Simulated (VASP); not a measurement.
Input of a VASP 6.6.1 run:

The input INCAR:

```
SYSTEM = BaH4
ALGO     = Normal         ! electronic algorithm
EDIFF    = 1E-6           ! SCF threshold, eV
ENCUT    = 500            ! plane-wave cutoff, eV
GGA      = RP             ! functional
GGA_COMPAT= .FALSE.      
ISIF     = 2              ! what is computed and relaxed
ISMEAR   = 0              ! smearing method
LASPH    = .TRUE.         ! aspherical terms in the spheres
LCHARG   = .FALSE.        ! write CHGCAR
LREAL    = .FALSE.        ! projectors in reciprocal space
LWAVE    = .FALSE.        ! write WAVECAR
NBANDS   = 15             ! bands
NELM     = 120            ! most SCF steps
PREC     = Accurate       ! precision mode
SIGMA    = 0.02           ! smearing width, eV
```

KPOINTS

```
k-points
0
G
  8 8 8
  0 0 0
```

POSCAR

```
BaH4
1.0
    3.7841377485     -2.2820829433     -0.0011282488
    3.7841377485      2.2820829433     -0.0011282488
   -2.3625183764      0.0000000000      3.7212393235
Ba H
1 4
Direct
    0.0000000000      0.0000000000      0.5000000000
    0.7415912572      0.7415912572      0.7599528174
    0.2584087428      0.2584087428      0.2400471826
    0.5386548712      0.5386548712      0.9685421304
    0.4613451288      0.4613451288      0.0314578696
```

Potentials or basis: VASP PAW PBE potentials, release 64 (Ba_sv, H).

Launch:

```bash
$ cat potpaw_PBE.64/Ba_sv/POTCAR potpaw_PBE.64/H/POTCAR > POTCAR
$ mpirun -np 1 vasp_std > vasp.out
```

Problem. Predict the band gap on the k mesh.

Solution. 2.60 eV (least direct gap 3.01 eV).

Problem. Estimate the largest force.

Solution. 0.293 eV/Å.

Stress tensor (GPa, compression positive):
```
1.52 0.00 0.15
0.00 2.08 0.00
0.15 0.00 2.01
```

Caveat: the PAW data sets were made with another functional, which shifts forces and pressure a little; spin-orbit coupling is left out, which moves the levels of the heavy elements. A k mesh can miss the band edges.

Time and hardware: the RPBE single point behind this (5 atoms in its input) took 97 s of wall time on one MPI rank of Intel Xeon Platinum 8375C (Ice Lake). The host was shared with other jobs.
